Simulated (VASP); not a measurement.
A run of VASP 6.6.1:

File POSCAR:

```
MgO
1.0
    3.2882172536      0.0000000000      0.0000000000
   -1.6441086268      2.8476796748      0.0000000000
    0.0000000000      0.0000000000      5.0343661375
Mg O
2 2
Direct
    0.3333333333      0.6666666667     -0.0098385294
    0.6666666667      0.3333333333      0.4901614706
    0.3333333333      0.6666666667      0.3848385294
    0.6666666667      0.3333333333      0.8848385294
```

INCAR.step1

```
SYSTEM = MgO
PREC = Accurate
ENCUT = 660
ISMEAR = 0
SIGMA = 0.01
LREAL = .FALSE.
LASPH = .TRUE.
NELM = 120
NBANDS = 16
GGA = PE
ALGO = Normal
EDIFF = 1E-5
LWAVE = .TRUE.
LCHARG = .FALSE.
GGA_COMPAT = .FALSE.
```

INCAR.step2

```
SYSTEM = MgO
PREC = Accurate
ENCUT = 660
EDIFF = 1E-6
ISMEAR = 0
SIGMA = 0.01
LREAL = .FALSE.
LASPH = .TRUE.
NELM = 120
ALGO = Normal
ISIF = 2
LWAVE = .FALSE.
LCHARG = .FALSE.
METAGGA = R2SCAN
LMIXTAU = .TRUE.
LUSE_VDW = .TRUE.
IVDW_NL = 2
BPARAM = 11.95
CPARAM = 0.0093
NBANDS = 16
ISTART = 1
GGA_COMPAT = .FALSE.
```

File KPOINTS:

```
Automatic mesh
0
G
  6 6 4
  0 0 0
```

Potentials or basis: VASP PAW PBE potentials, release 64 (Mg, O).

Launch:

```console
$ cat potpaw_PBE.64/Mg/POTCAR potpaw_PBE.64/O/POTCAR > POTCAR
$ cp INCAR.step1 INCAR
$ mpirun -np 1 vasp_std > vasp.out
$ cp INCAR.step2 INCAR
$ mpirun -np 1 vasp_std > vasp.out
```

Hardware: 1 thread of Intel Xeon 8259CL, with other jobs on the host.

Task: Estimate the wall time of this run.

Result: It took 85 s on 1 thread of Intel Xeon 8259CL, on a shared host, peak memory 0.33 GiB. Counts: k points 21.
